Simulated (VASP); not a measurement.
Input of a VASP 6.6.1 run:

The input INCAR:

```
PREC = Accurate
ENCUT = 600
EDIFF = 1E-6
ISMEAR = 0
SIGMA = 0.1
LREAL = F
LASPH = T
NELM = 80
ALGO = Normal
ISIF = 3
LWAVE = F
LCHARG = F
GGA = PE
IBRION = 2
NSW = 100
EDIFFG = -0.01
```

The input KPOINTS:

```
Automatic mesh
0
Gamma
  24 24 2
```

File POSCAR:

```
B
1.0
    1.7149047897      0.0000000000      0.0000000000
   -0.8574523948      1.4851511129      0.0000000000
    0.0000000000      0.0000000000     26.3100940818
B
6
Direct
    0.6666666667      0.3333333333      0.9165655428
    0.0000000000      0.0000000000      0.2500000000
    0.6666666667      0.3333333333      0.5834344572
    0.3333333333      0.6666666667      0.4165655428
    0.0000000000      0.0000000000      0.7500000000
    0.3333333333      0.6666666667      0.0834344572
```

Potentials or basis: VASP PAW PBE potentials, release 64 (B).

The run is started by

```sh
$ cat potpaw_PBE.64/B/POTCAR > POTCAR
$ mpirun -np 1 vasp_std > vasp.out
```

(1) Estimate the band gap on the k mesh.

(2) Predict the relaxed cell.

(3) Estimate the relaxed volume.

## Answers

(1) zero (bands 9 and 10 overlap by 11.04 eV).

(2) a = 1.711 Å, b = 1.711 Å, c = 26.309 Å, α = 90.00°, β = 90.00°, γ = 120.00°.

(3) 11.11 Å³/atom.

Caveat: this functional lacks dispersion, which binds layers or chains, so the pressure and a relaxed spacing across them are unreliable.

Timing: the PBE cell relaxation behind this (6 atoms in its input) took 6.4 min of wall time on one MPI rank of Intel Xeon 8259CL. The host was shared with other jobs, which can slow a run.
